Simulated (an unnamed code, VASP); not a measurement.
Al4Mo7W5 in VASP and in the unnamed code

File INCAR:

```
SYSTEM = Al4Mo7W5
PREC     = Accurate       ! precision mode
ENCUT    = 520            ! plane-wave cutoff, eV
EDIFF    = 1E-6           ! SCF threshold, eV
ISMEAR   = 0              ! smearing method
SIGMA    = 0.1            ! smearing width, eV
LREAL    = Auto         
LASPH    = .True.         ! aspherical terms in the spheres
NELM     = 60             ! most SCF steps
ALGO     = Fast           ! electronic algorithm
ISIF     = 2              ! what is computed and relaxed
LWAVE    = .False.        ! write WAVECAR
LCHARG   = .True.         ! write CHGCAR
GGA      = PE             ! functional
LELF     = .True.         ! ELF
LVHAR    = .True.       
NBANDS   = 104            ! bands
```

The input KPOINTS:

```
regular mesh
0
Gamma
  5 5 5
  0 0 0
```

The input POSCAR:

```
Al4Mo7W5
1.0
    6.3086590000     -0.0007480000      0.0009510000
   -0.0007480000      6.3000900000      0.0008340000
    0.0009510000      0.0008340000      6.2997860000
Al Mo W
4 7 5
Direct
    0.5019929491      0.0004905134      0.0003060397
    0.0003442708      0.0002475979      0.4999126054
    0.4979393514      0.0018310915      0.5015284369
    0.5015747578      0.5008173024      0.5002584862
    0.9998035414      0.9997927519      0.0005047829
    0.0020350124      0.4999780773      0.9997211707
    0.5034455834      0.5007348356      0.0003327874
    0.7512523079      0.2514133552      0.2495678397
    0.9999447952      0.5008554825      0.4995261316
    0.7521241501      0.7491471324      0.2489003233
    0.7512805804      0.7497784104      0.7509713481
    0.2478214194      0.2541447540      0.2469859533
    0.2491887016      0.7487940002      0.2482749583
    0.2473688788      0.2536396818      0.7534784761
    0.7531597569      0.2526125035      0.7520996994
    0.2477472265      0.7473958460      0.7538544630
```

Input for the unnamed code:

```yaml
crystal:
  lattice:
    - [6.308659, -0.000748, 0.000951]
    - [-0.000748, 6.30009, 0.000834]
    - [0.000951, 0.000834, 6.299786]
  atoms:
    - { symbol: Al, position: [0.5019929491, 0.0004905134, 0.0003060397] }
    - { symbol: Al, position: [0.0003442708, 0.0002475979, 0.4999126054] }
    - { symbol: Al, position: [0.4979393514, 0.0018310915, 0.5015284369] }
    - { symbol: Al, position: [0.5015747578, 0.5008173024, 0.5002584862] }
    - { symbol: Mo, position: [0.9998035414, 0.9997927519, 0.0005047829] }
    - { symbol: Mo, position: [0.0020350124, 0.4999780773, 0.9997211707] }
    - { symbol: Mo, position: [0.5034455834, 0.5007348356, 0.0003327874] }
    - { symbol: Mo, position: [0.7512523079, 0.2514133552, 0.2495678397] }
    - { symbol: Mo, position: [0.9999447952, 0.5008554825, 0.4995261316] }
    - { symbol: Mo, position: [0.7521241501, 0.7491471324, 0.2489003233] }
    - { symbol: Mo, position: [0.7512805804, 0.7497784104, 0.7509713481] }
    - { symbol: W, position: [0.2478214194, 0.254144754, 0.2469859533] }
    - { symbol: W, position: [0.2491887016, 0.7487940002, 0.2482749583] }
    - { symbol: W, position: [0.2473688788, 0.2536396818, 0.7534784761] }
    - { symbol: W, position: [0.7531597569, 0.2526125035, 0.7520996994] }
    - { symbol: W, position: [0.2477472265, 0.747395846, 0.753854463] }
basis:
  ecutwfc: 420
kpoints:
  mp_grid: { grid: [5, 5, 5] }
hamiltonian:
  xc: pbe
scf:
  occupations: { method: gaussian, width: 0.1 }
  n_extra_bands: 8
output:
  forces: true
  stress: true
  eigenvalues: true
  populations: true
  dos:
    method: { smearing: { sigma: 0.1, scheme: gaussian } }
    projected: true
    de: 0.02
  write_density: true
  write_potential: true
  elf: true
  volumetric_format: npy
```

Alike in both runs: task single point; functional PBE; k mesh 5 × 5 × 5; occupations gaussian, width 0.1 eV; no spin polarisation.

|  | VASP | unnamed code |
| --- | --- | --- |
| version | VASP 6.6.1 | unnamed code |
| potentials or method | VASP PAW PBE potentials, release 64 (Al, Mo_sv, W_sv) | scalar-relativistic, plane waves, PAW |
| plane-wave cutoff (eV) | 520 | 420 |
| valence electrons in the cell | 180 | 180 |

```tsv
	VASP	unnamed code	unnamed code less VASP
gap on the k mesh at the Fermi level (eV)	none	none	-
pressure (GPa)	0.3	0.0	-0.32
traceless stress, the component that is largest in VASP (GPa)	-0.11	-0.10	+0.002
rms of the force components (eV/Å)	0.049	0.045	-0.0047
```

Atom by atom the forces differ by 0.009 eV/Å (rms over components). A gap of «none» marks a metal or a gap that the smearing closes.

Spin-orbit coupling is off throughout.

Time and hardware:

|  | VASP | unnamed code |
| --- | --- | --- |
| wall time | not given | 107 s |
| run on | 1 core | 4 threads |
| processor | virtual AMD Turin | Intel Xeon at 2.5 GHz (Skylake/Cascade Lake) |
| launch command | `mpirun -np 1 vasp_std > vasp.out` | `dft run input.yaml --threads 4 --pin off --max-ram 9216MiB --backend cpu --events-out ev --progress --plain --runs-dir out` |

Each run was timed once on a shared host, so it is rough. A time includes anything else that the run computed. The unnamed code was a development build.
